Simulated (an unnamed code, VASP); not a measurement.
## One calculation of Al3InSb4, two programs

The input INCAR:

```
PREC = Accurate
ENCUT = 520
EDIFF = 1E-6
ISMEAR = 0
SIGMA = 0.1
LREAL = False
LASPH = True
NELM = 80
ALGO = Normal
ISIF = 2
LWAVE = False
LCHARG = True
GGA = PE
LELF = True
LVHAR = True
NBANDS = 31
```

The input KPOINTS:

```
regular mesh
0
Gamma
  4 4 4
```

Contents of POSCAR:

```
Al3InSb4
1.0
   -3.1610997000      3.1610997000      6.3167974000
    3.1610997000     -3.1610997000      6.3167974000
    3.1610997000      3.1610997000     -6.3167974000
Al In Sb
3 1 4
Direct
    0.5000000000      0.5000000000      0.0000000000
    0.2500000000      0.7500000000      0.5000000000
    0.7500000000      0.2500000000      0.5000000000
    0.0000000000      0.0000000000      0.0000000000
    0.8684280000      0.8684280000      0.4780520000
    0.3903760000      0.3903760000      0.5219480000
    0.1315720000      0.6096240000      0.0000000000
    0.6096240000      0.1315720000      0.0000000000
```

Input for the unnamed code:

```yaml
crystal:
  lattice:
    - [-3.1610997, 3.1610997, 6.3167974]
    - [3.1610997, -3.1610997, 6.3167974]
    - [3.1610997, 3.1610997, -6.3167974]
  atoms:
    - { symbol: Al, position: [0.5, 0.5, 0.0] }
    - { symbol: Al, position: [0.25, 0.75, 0.5] }
    - { symbol: Al, position: [0.75, 0.25, 0.5] }
    - { symbol: In, position: [0.0, 0.0, 0.0] }
    - { symbol: Sb, position: [0.868428, 0.868428, 0.478052] }
    - { symbol: Sb, position: [0.390376, 0.390376, 0.521948] }
    - { symbol: Sb, position: [0.131572, 0.609624, 0.0] }
    - { symbol: Sb, position: [0.609624, 0.131572, 0.0] }
basis:
  ecutwfc: 420
kpoints:
  mp_grid: { grid: [4, 4, 4] }
hamiltonian:
  xc: pbe
scf:
  occupations: { method: gaussian, width: 0.1 }
  lower_state_search: "off"
output:
  forces: true
  stress: true
  eigenvalues: true
```

Alike in both runs: task single point; functional PBE; k mesh 4 × 4 × 4; occupations gaussian, width 0.1 eV; no spin polarisation.

```csv
,VASP,unnamed code
version,VASP 6.6.1,unnamed code
potentials or method,"VASP PAW PBE potentials, release 64 (Al, In_d, Sb)","scalar-relativistic, plane waves, PAW"
plane-wave cutoff (eV),520,420
valence electrons in the cell,42,82
```

The unnamed code gave:

| Quantity | Value |
| --- | --- |
| gap on the k mesh at the Fermi level (eV) | 0.79 |
| least direct gap on the mesh (eV) | 0.79 |
| pressure (GPa) | 0.0 |
| rms of the force components (eV/Å) | 0.000 |

Task: Which values does VASP return?

Result: gap on the k mesh at the Fermi level (eV): 0.79; least direct gap on the mesh (eV): 0.79; pressure (GPa): 0.1; rms of the force components (eV/Å): 0.005.

Atom by atom the forces differ by 0.006 eV/Å (rms over components). VASP's potentials hold 42 valence electrons a cell and the unnamed code's 82, so a difference there can come from the potentials and not from the codes.

Neither program's run includes spin-orbit coupling.

Cost of the runs:

|  | unnamed code | VASP |
| --- | --- | --- |
| wall time | 3.1 s | not given |
| run on | 4 threads | 1 core |
| processor | Arm Neoverse V2 | Intel Xeon 6975P-C (Granite Rapids) |
| launch command | `dft run input.yaml --threads 4 --pin off --max-ram 8192MiB --backend cpu --events-out ev --progress --plain --runs-dir out` | `mpirun -np 1 vasp_std > vasp.out` |

Each time is that of a single run on a shared host, so it is rough. A run may also have computed things that aren't shown. The unnamed code was a development build. These times show the scale of the cost.
